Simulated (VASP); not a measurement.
# MoS2: single point with PBE

The system is MoS2.

```
CELL_PARAMETERS angstrom
3.18435 0.00000 0.00000
-1.59218 2.75773 0.00000
0.00000 0.00000 14.30573
ATOMIC_POSITIONS crystal
Mo 0.33333 0.66667 0.25000
Mo 0.66667 0.33333 0.75000
S 0.33333 0.66667 0.64076
S 0.66667 0.33333 0.14076
S 0.33333 0.66667 0.85924
S 0.66667 0.33333 0.35924
```

| Item | Value |
| --- | --- |
| Program | VASP 6.6.1 |
| Task | single point |
| Functional | PBE |
| Potentials or basis | VASP PAW PBE potentials, release 64 (Mo_sv, S) |
| Cutoff | 520 eV |
| k mesh | 12 × 12 × 2 |
| Occupations | gaussian, width 0.02 eV |
| Spin | no spin polarisation |

```yaml
Pressure: 0.0 GPa
Largest_force: 0.012 eV/Å
Band_gap_on_the_k_mesh: 1.40 eV (least direct gap 1.67 eV)
```

Forces in eV/Å, atoms in the order of the input:
```
Mo   0.000  0.000  0.000
Mo   0.000  0.000  0.000
S    0.000  0.000  0.012
S    0.000  0.000  0.012
S    0.000  0.000 -0.012
S    0.000  0.000 -0.012
```

Levels at points of the mesh, in eV from the valence-band top:
| k point | band 24 | band 25 | band 26 | band 27 | band 28 | band 29 |
| --- | --- | --- | --- | --- | --- | --- |
| (0.00, 0.00, 0.00) | -1.62 | -0.50 | 0.00 | 2.49 | 2.49 | 2.50 |
| (0.50, 0.00, 0.00) | -1.23 | -0.90 | -0.89 | 1.98 | 1.98 | 2.45 |
| (0.00, 0.00, 0.50) | -1.76 | -0.20 | -0.20 | 2.50 | 2.50 | 2.50 |
| (0.50, 0.00, 0.50) | -1.24 | -0.89 | -0.89 | 1.98 | 1.98 | 2.49 |

It took 62 s on 1 thread of Intel(R) Xeon(R) 6975P-C (Granite Rapids), with other jobs on the host, peak memory 0.31 GiB.

Caveat: this functional lacks dispersion, which binds layers or chains, so the pressure and a relaxed spacing across them are unreliable. A k mesh can miss the band edges.
